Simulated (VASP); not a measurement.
# SrB (Pm-3m) in VASP: a series of runs

Runs on SrB. Level: PBE. Tasks: relaxation of cell and atoms.

All numbers are computed with VASP 6.6.1; they aren't measurements. Logs are shortened: lines on timing, memory, paths and dates and some standing lists are left out, and cuts for length are marked.

## (1) The cell of the first run

The structure is cubic, space group Pm-3m (No. 221). Conventional cell: a = 3.511 Å, b = 3.511 Å, c = 3.511 Å, α = 90.00°, β = 90.00°, γ = 90.00°. Sr (site symmetry m-3m) has 8 B at 3.04 Å and 6 Sr at 3.51 Å within 4.0 Å. Within 4.0 Å of B (site symmetry m-3m) lie 8 Sr at 3.04 Å and 6 B at 3.51 Å.

The cell was generated, and may not be a known phase.

## (2) Relaxation of cell and atoms, PBE

INCAR reads:

```
SYSTEM = SrB
ALGO = Normal ; EDIFF = 1E-7
EDIFFG = -0.01 ; ENCUT = 500
GGA = PE ; GGA_COMPAT = .False.
IBRION = 2 ; ISIF = 3
ISMEAR = 0 ; LASPH = .True.
LCHARG = .False. ; LREAL = .False.
LWAVE = .False. ; NELM = 120
NELMIN = 4 ; NSW = 100
PREC = Accurate ; SIGMA = 0.1
```

KPOINTS reads:

```
k-points
0
Gamma
  16 16 16
  0 0 0
```

POSCAR reads:

```
SrB
1.0
    3.5113700234      0.0000000000      0.0000000000
    0.0000000000      3.5113700234      0.0000000000
    0.0000000000      0.0000000000      3.5113700234
Sr B
1 1
Direct
    0.0000000000      0.0000000000      0.0000000000
    0.5000000000      0.5000000000      0.5000000000
```

Potentials or basis: VASP PAW PBE potentials, release 64 (Sr_sv, B).

Command:

```sh
> cat potpaw_PBE.64/Sr_sv/POTCAR potpaw_PBE.64/B/POTCAR > POTCAR
> mpirun -np 1 vasp_std > vasp.out
```

OUTCAR:

```text
SYSTEM = SrB
   EDIFF = 1E-7
   EDIFFG = -0.01
   ENCUT = 500
   GGA = PE
   IBRION = 2
   ISIF = 3
   ISMEAR = 0
   LASPH = .True.
   LREAL = .False.
   NELM = 120
   NELMIN = 4
   NSW = 100
   PREC = Accurate

 ion  position               nearest neighbor table
   1  0.000  0.000  0.000-   2 3.04   2 3.04   2 3.04   2 3.04   2 3.04   2 3.04   2 3.04   2 3.04

   2  0.500  0.500  0.500-   1 3.04   1 3.04   1 3.04   1 3.04   1 3.04   1 3.04   1 3.04   1 3.04

  LATTYP: Found a simple cubic cell.
 ALAT       =     3.5113700234

  Lattice vectors:

 A1 = (   3.5113700234,   0.0000000000,   0.0000000000)
 A2 = (   0.0000000000,   3.5113700234,   0.0000000000)
 A3 = (   0.0000000000,   0.0000000000,   3.5113700234)

Analysis of symmetry for initial positions (statically):
=====================================================================
 Subroutine PRICEL returns:
 Original cell was already a primitive cell.

 Routine SETGRP: Setting up the symmetry group for a
 simple cubic supercell.

 Subroutine GETGRP returns: Found 48 space group operations
 (whereof 48 operations were pure point group operations)
 out of a pool of 48 trial point group operations.

The static configuration has the point symmetry O_h .

Analysis of symmetry for dynamics (positions and initial velocities):
=====================================================================
 Subroutine PRICEL returns:
 Original cell was already a primitive cell.

 Routine SETGRP: Setting up the symmetry group for a
 simple cubic supercell.

 Subroutine GETGRP returns: Found 48 space group operations
 (whereof 48 operations were pure point group operations)
 out of a pool of 48 trial point group operations.

The dynamic configuration has the point symmetry O_h .

 Subroutine INISYM returns: Found 48 space group operations
 (whereof 48 operations are pure point group operations),
 and found     1 'primitive' translations

----------------------------------------------------------------------------------------

                                     Primitive cell

  volume of cell :      43.2942

  direct lattice vectors                    reciprocal lattice vectors
     3.511370023  0.000000000  0.000000000     0.284789126  0.000000000  0.000000000
     0.000000000  3.511370023  0.000000000     0.000000000  0.284789126  0.000000000
     0.000000000  0.000000000  3.511370023     0.000000000  0.000000000  0.284789126

  length of vectors
     3.511370023  3.511370023  3.511370023     0.284789126  0.284789126  0.284789126

  position of ions in fractional coordinates (direct lattice)
     0.000000000  0.000000000  0.000000000
     0.500000000  0.500000000  0.500000000

  ion indices of the primitive-cell ions
   primitive index   ion index
                 1           1
                 2           2

----------------------------------------------------------------------------------------

 KPOINTS: k-points

Automatic generation of k-mesh.
 Grid dimensions read from file:
 generate k-points for:   16   16   16

 Generating k-lattice:

  Cartesian coordinates                     Fractional coordinates (reciprocal lattice)
     0.017799320  0.000000000  0.000000000     0.062500000  0.000000000  0.000000000
     0.000000000  0.017799320  0.000000000     0.000000000  0.062500000  0.000000000
     0.000000000  0.000000000  0.017799320     0.000000000  0.000000000  0.062500000

  Length of vectors
     0.017799320  0.017799320  0.017799320

  Shift w.r.t. Gamma in fractional coordinates (k-lattice)
     0.000000000  0.000000000  0.000000000

 Subroutine IBZKPT returns following result:
 ===========================================

 Found    165 irreducible k-points:

 Following reciprocal coordinates:
            Coordinates               Weight
  0.000000  0.000000  0.000000      1.000000
  0.062500  0.000000  0.000000      6.000000
  0.125000  0.000000  0.000000      6.000000
  0.187500  0.000000  0.000000      6.000000
  0.250000  0.000000  0.000000      6.000000
  0.312500  0.000000  0.000000      6.000000
[... 16 lines left out ...]
  0.437500  0.125000  0.000000     24.000000
  0.500000  0.125000  0.000000     12.000000
 [... further k-points ...]
   k-points           NKPTS =    165   k-points in BZ     NKDIM =    165   number of bands    NBANDS=     10
   number of dos      NEDOS =    301   number of ions     NIONS =      2
   total plane-waves  NPLWV =  21952
   dimension x,y,z NGX =    28 NGY =   28 NGZ =   28
   dimension x,y,z NGXF=    56 NGYF=   56 NGZF=   56
   ions per type =               1   1
   NGX,Y,Z   is equivalent  to a cutoff of  13.26, 13.26, 13.26 a.u.
   NGXF,Y,Z  is equivalent  to a cutoff of  26.51, 26.51, 26.51 a.u.
 SYSTEM =  SrB
   PREC   = accura    normal or accurate (medium, high low for compatibility)
   ISTART =      0    job   : 0-new  1-cont  2-samecut
   ICHARG =      2    charge: 1-file 2-atom 10-const
   ISPIN  =      1    spin polarized calculation?
   LNONCOLLINEAR =      F non collinear calculations
   LSORBIT =      F    spin-orbit coupling
   LASPH  =      T    aspherical Exc in radial PAW
   ENCUT  =  500.0 eV  36.75 Ry    6.06 a.u.   6.40  6.40  6.40*2*pi/ulx,y,z
   NELM   =    120;   NELMIN=  4; NELMDL= -5     # of ELM steps
   EDIFF  = 0.1E-06   stopping-criterion for ELM
   LREAL  =      F    real-space projection
   EDIFFG = -.1E-01   stopping-criterion for IOM
   NSW    =    100    number of steps for IOM
   IBRION =      2    ionic relax: 0-MD 1-quasi-New 2-CG
   NFREE  =      1    steps in history (QN), initial steepest desc. (CG)
   ISIF   =      3    stress and relaxation
   ISYM   =      2    0-nonsym 1-usesym 2-fastsym
   POTIM  = 0.5000    time-step for ionic-motion
   TEBEG  =    0.0;   TEEND  =   0.0 temperature during run
   PSTRESS=    0.0 pullay stress
   NELECT =      13.0000    total number of electrons
   NUPDOWN=      -1.0000    fix difference up-down
   EMIN   =  10.00;   EMAX   =-10.00  energy-range for DOS
   EFERMI =   0.00;   METHOD = LEGACY
   ISMEAR =     0;   SIGMA  =   0.10  broadening in eV -4-tet -1-fermi 0-gaus
   EFERMI_NEDOS =   21; number of points for ismear=-14 and -15
   IALGO  =     38    algorithm
   IMIX   =      4    mixing-type and parameters
     AMIX     =   0.40;   BMIX     =  1.00
     AMIX_MAG =   1.60;   BMIX_MAG =  1.00
  volume/ion in A,a.u.               =      21.65       146.08
  Fermi-wavevector in a.u.,A,eV,Ry     =   1.096258  2.071627 16.351225  1.201781
  Thomas-Fermi vector in A             =   2.232596
   LORBIT       =      0    0 simple, 1 ext, 2 COOP (PROOUT), +10 PAW based schemes
   GGA     = PE    functional components
   LHFCALC =     F    Hartree Fock is set to
   AEXX    =    0.0000 exact exchange contribution
   IVDW    =     0    specifies the selected vdW correction
   LEPSILON=     F    determine dielectric tensor
   LRPA    =     F    only Hartree local field effects (RPA)
 conjugate gradient relaxation of ions
 non-spin polarized calculation
 Gauss-broadening in eV      SIGMA  =   0.10
  energy-cutoff  :      500.00
  volume of cell :       43.29
 maximum number of plane-waves:      1116
 NGX is ok and might be reduce to    28
   NGX = 13   NGY = 13   NGZ = 13

--------------------------------------- Ionic step        1  -------------------------------------------

 number of electron      12.9999999 magnetization

 Free energy of the ion-electron system (eV)
  ---------------------------------------------------
  ext. energy  EPLUGINS =         0.00000000
  ---------------------------------------------------
  free energy    TOTEN  =        -6.47608187 eV

  energy without entropy =       -6.46865967  energy(sigma->0) =       -6.47237077

------------------------ aborting loop because EDIFF is reached ----------------------------------------

  FORCE on cell =-STRESS in cart. coord.  units (eV):
  Direction    XX          YY          ZZ          XY          YZ          ZX
  --------------------------------------------------------------------------------------
  -------------------------------------------------------------------------------------
  Total       -0.0594301     -0.0594301     -0.0594301      0.0000000      0.0000000     -0.0000000
  in kB       -2.1993139     -2.1993139     -2.1993139      0.0000000      0.0000000     -0.0000000
  external PRESSURE =      -2.1993139 kB  Pullay stress =       0.0000000 kB

 VOLUME and BASIS-vectors are now :
 -----------------------------------------------------------------------------
  energy-cutoff  :      500.00
  volume of cell :       43.29
      direct lattice vectors                 reciprocal lattice vectors
     3.511370023  0.000000000  0.000000000     0.284789126  0.000000000  0.000000000
     0.000000000  3.511370023  0.000000000     0.000000000  0.284789126  0.000000000
     0.000000000  0.000000000  3.511370023     0.000000000  0.000000000  0.284789126

 POSITION                                       TOTAL-FORCE (eV/Angst)
 -----------------------------------------------------------------------------------
      0.00000      0.00000      0.00000         0.000000      0.000000      0.000000
      1.75569      1.75569      1.75569         0.000000      0.000000      0.000000
 -----------------------------------------------------------------------------------
    total drift:                               -0.000000      0.000000     -0.000000

  FREE ENERGIE OF THE ION-ELECTRON SYSTEM (eV)
  ---------------------------------------------------
  free  energy   TOTEN  =        -6.4760818667 eV

  energy  without entropy=       -6.4686596731  energy(sigma->0) =       -6.47237077

--------------------------------------- Ionic step        2  -------------------------------------------

 number of electron      12.9999999 magnetization

 Free energy of the ion-electron system (eV)
  ---------------------------------------------------
  ext. energy  EPLUGINS =         0.00000000
  ---------------------------------------------------
  free energy    TOTEN  =        -6.47622833 eV

  energy without entropy =       -6.46888461  energy(sigma->0) =       -6.47255647

 E-fermi :   2.8012     XC(G=0):  -9.5070

 val. band max:        2.7930546035   @ k =   0.1875   0.1875   0.0625
 cond. band min:       2.8109845190   @ k =   0.4375   0.3750   0.3125
 fundamental gap:      0.0179299155
 Fermi energy:         2.8012310874

 k-point     1 :       0.0000    0.0000    0.0000
  band No.  band energies     occupation
      1     -31.9954      2.00000
      2     -13.7553      2.00000
      3     -13.7553      2.00000
      4     -13.7553      2.00000
      5      -4.3596      2.00000
      6       4.4140      0.00000
      7       4.4140      0.00000
      8       4.9940      0.00000
      9       4.9940      0.00000
     10       4.9940      0.00000

 k-point     2 :       0.0625    0.0000    0.0000
  band No.  band energies     occupation
      1     -31.9931      2.00000
      2     -13.7866      2.00000
      3     -13.7525      2.00000
      4     -13.7525      2.00000
      5      -4.3047      2.00000
      6       4.0912      0.00000
      7       4.4450      0.00000
      8       4.9562      0.00000
      9       4.9562      0.00000
     10       5.2687      0.00000

 k-point     3 :       0.1250    0.0000    0.0000
  band No.  band energies     occupation
      1     -31.9866      2.00000
      2     -13.8744      2.00000
      3     -13.7443      2.00000
      4     -13.7443      2.00000
      5      -4.1446      2.00000
      6       3.5017      0.00000
      7       4.5362      0.00000
      8       4.8497      0.00000
      9       4.8497      0.00000
     10       5.7626      0.00000
[... 248 lines left out ...]
 k-point    23 :       0.4375    0.1250    0.0000
  band No.  band energies     occupation
      1     -31.9287      2.00000
      2     -14.4582      2.00000
      3     -13.7881      2.00000
      4     -13.6730      2.00000
      5      -2.4652      2.00000
      6       0.5236      2.00000
      7       3.7144      0.00000
      8       4.2396      0.00000
      9       5.6416      0.00000
     10       9.8305      0.00000

 k-point    24 :       0.5000    0.1250    0.0000
  band No.  band energies     occupation
      1     -31.9264      2.00000
      2     -14.4841      2.00000
      3     -13.7847      2.00000
      4     -13.6701      2.00000
      5      -2.3516      2.00000
      6       0.3616      2.00000
      7       3.7093      0.00000
      8       4.2132      0.00000
      9       5.6618      0.00000
     10       9.9335      0.00000

 [... further k-points ...]

------------------------ aborting loop because EDIFF is reached ----------------------------------------

  FORCE on cell =-STRESS in cart. coord.  units (eV):
  Direction    XX          YY          ZZ          XY          YZ          ZX
  --------------------------------------------------------------------------------------
  -------------------------------------------------------------------------------------
  Total       -0.0064711     -0.0064711     -0.0064711      0.0000000     -0.0000000      0.0000000
  in kB       -0.2405060     -0.2405060     -0.2405060      0.0000000     -0.0000000      0.0000000
  external PRESSURE =      -0.2405060 kB  Pullay stress =       0.0000000 kB

 VOLUME and BASIS-vectors are now :
 -----------------------------------------------------------------------------
  energy-cutoff  :      500.00
  volume of cell :       43.11
      direct lattice vectors                 reciprocal lattice vectors
     3.506336359  0.000000000 -0.000000000     0.285197967  0.000000000  0.000000000
     0.000000000  3.506336359 -0.000000000    -0.000000000  0.285197967 -0.000000000
    -0.000000000  0.000000000  3.506336359     0.000000000  0.000000000  0.285197967

 POSITION                                       TOTAL-FORCE (eV/Angst)
 -----------------------------------------------------------------------------------
      0.00000      0.00000      0.00000         0.000000     -0.000000      0.000000
      1.75317      1.75317      1.75317        -0.000000      0.000000      0.000000
 -----------------------------------------------------------------------------------
    total drift:                               -0.000000      0.000000     -0.000000

  FREE ENERGIE OF THE ION-ELECTRON SYSTEM (eV)
  ---------------------------------------------------
  free  energy   TOTEN  =        -6.4762283266 eV

  energy  without entropy=       -6.4688846070  energy(sigma->0) =       -6.47255647

 reached required accuracy - stopping structural energy minimisation
```

It took 2.4 min on 1 thread of Intel Xeon 8481C, shared host; peak memory 0.23 GiB.

What came out:

| Item | Value |
| --- | --- |
| Free energy | -6.4762 eV |
| Relaxed volume | 21.55 Å³/atom |
| Relaxed cell | a = 3.506 Å, b = 3.506 Å, c = 3.506 Å, α = 90.00°, β = 90.00°, γ = 90.00° |
| Space group after relaxing (to 0.1 Å) | Pm-3m (No. 221) |
| Energy gained by relaxing | 0.1 meV/atom |
| Ionic steps | 2 |
| Pressure after relaxing | 0.0 GPa |
| Band gap on the k mesh | zero (an odd number of electrons rules out a gap without spin polarisation) |

Step by step:
```tsv
step	energy change (eV)	largest force (eV/Å)	pressure (GPa)	volume (Å³)
1	0.0000	0.0000	-0.22	43.29
2	-0.0001	0.0000	-0.02	43.11
```

Final structure:
```cif
data_structure
_symmetry_space_group_name_H-M 'P 1'
_symmetry_Int_Tables_number 1
_cell_length_a 3.5063
_cell_length_b 3.5063
_cell_length_c 3.5063
_cell_angle_alpha 90.000
_cell_angle_beta 90.000
_cell_angle_gamma 90.000
_cell_volume 43.11
loop_
_atom_site_label
_atom_site_type_symbol
_atom_site_fract_x
_atom_site_fract_y
_atom_site_fract_z
_atom_site_occupancy
Sr1 Sr 0.00000 0.00000 0.00000 1
B1 B 0.50000 0.50000 0.50000 1
```

Levels at points of the mesh, in eV from the Fermi level:
```
           k point  band 3  band 4  band 5  band 6  band 7  band 8  band 9  band 10
(0.00, 0.00, 0.00)  -16.56  -16.56   -7.16    1.61    1.61    2.19    2.19     2.19
(0.50, 0.00, 0.00)  -16.48  -16.48   -5.13   -2.70    1.27    1.27    2.68     7.49
(0.50, 0.50, 0.00)  -17.16  -16.42   -5.35   -0.40   -0.40    2.05    2.81     5.07
(0.50, 0.50, 0.50)  -17.03  -17.03   -3.65   -1.86   -1.86   -1.86    7.62     7.62
```

Caveat: an odd number of electrons without spin polarisation forces a metal; a magnetic or distorted state may lie lower.

## (3) Relaxation of cell and atoms, PBE

This run uses another cell than the first one, of 19.02 Å³/atom.

INCAR reads:

```
  PREC = Accurate
  ENCUT = 500
  EDIFF = 1E-7
  ISMEAR = 0
  SIGMA = 0.1
  LREAL = F
  LASPH = T
  NELM = 120
  ALGO = Normal
  ISIF = 3
  LWAVE = F
  LCHARG = F
  GGA = PE
  IBRION = 2
  NSW = 90
  EDIFFG = -0.04
  GGA_COMPAT = F
  NELMIN = 4
```

KPOINTS reads:

```
regular mesh
0
Gamma
  6 6 6
```

POSCAR reads:

```
SrB
1.0
    3.3633788300      0.0000000000      0.0000000000
    0.0000000000      3.3633788300      0.0000000000
    0.0000000000      0.0000000000      3.3633788300
Sr B
1 1
Direct
    0.0000000000      0.0000000000      0.0000000000
    0.5000000000      0.5000000000      0.5000000000
```

Potentials or basis: VASP PAW PBE potentials, release 64 (Sr_sv, B).

Command:

```sh
> cat potpaw_PBE.64/Sr_sv/POTCAR potpaw_PBE.64/B/POTCAR > POTCAR
> mpirun -np 1 vasp_std > vasp.out
```

Wall time 18 s (1 thread of Intel Xeon 8481C, shared host); peak memory 0.16 GiB.

It converged, with:

```yaml
Free_energy: -6.4645 eV
Relaxed_volume: 21.70 Å³/atom
Relaxed_cell: a = 3.514 Å, b = 3.514 Å, c = 3.514 Å, α = 90.00°, β = 90.00°, γ = 90.00°
Space_group_after_relaxing_to_0.1_Å: Pm-3m (No. 221)
Energy_gained_by_relaxing: 54.8 meV/atom
Ionic_steps: 3
Pressure_after_relaxing: 0.0 GPa
Band_gap_on_the_k_mesh: zero (an odd number of electrons rules out a gap without spin polarisation)
```

The path:
| step | energy change (eV) | largest force (eV/Å) | pressure (GPa) | volume (Å³) |
| --- | --- | --- | --- | --- |
| 1 | 0.0000 | 0.0000 | 7.36 | 38.05 |
| 2 | -0.1093 | 0.0000 | 0.31 | 43.07 |
| 3 | -0.1097 | 0.0000 | -0.01 | 43.40 |

Final structure:
```
Sr B
1.0
     3.51410    0.00000    0.00000
     0.00000    3.51410    0.00000
     0.00000    0.00000    3.51410
Sr B
1 1
Cartesian
  0.0000 0.0000 0.0000
  1.7570 1.7570 1.7570
```

Levels at points of the mesh, in eV from the Fermi level:
```tsv
k point	band 3	band 4	band 5	band 6	band 7	band 8	band 9	band 10
(0.00, 0.00, 0.00)	-16.75	-16.75	-7.29	1.46	1.46	2.04	2.04	2.04
(0.50, 0.00, 0.00)	-16.67	-16.67	-5.27	-2.83	1.12	1.12	2.51	7.30
(0.50, 0.50, 0.00)	-17.33	-16.61	-5.47	-0.55	-0.55	1.88	2.66	4.89
(0.50, 0.50, 0.50)	-17.21	-17.21	-3.79	-1.99	-1.99	-1.99	7.41	7.41
```

Caveat: an odd number of electrons without spin polarisation forces a metal; a magnetic or distorted state may lie lower.

The gap in the log of VASP goes by the Fermi energy; the results here count the filled bands.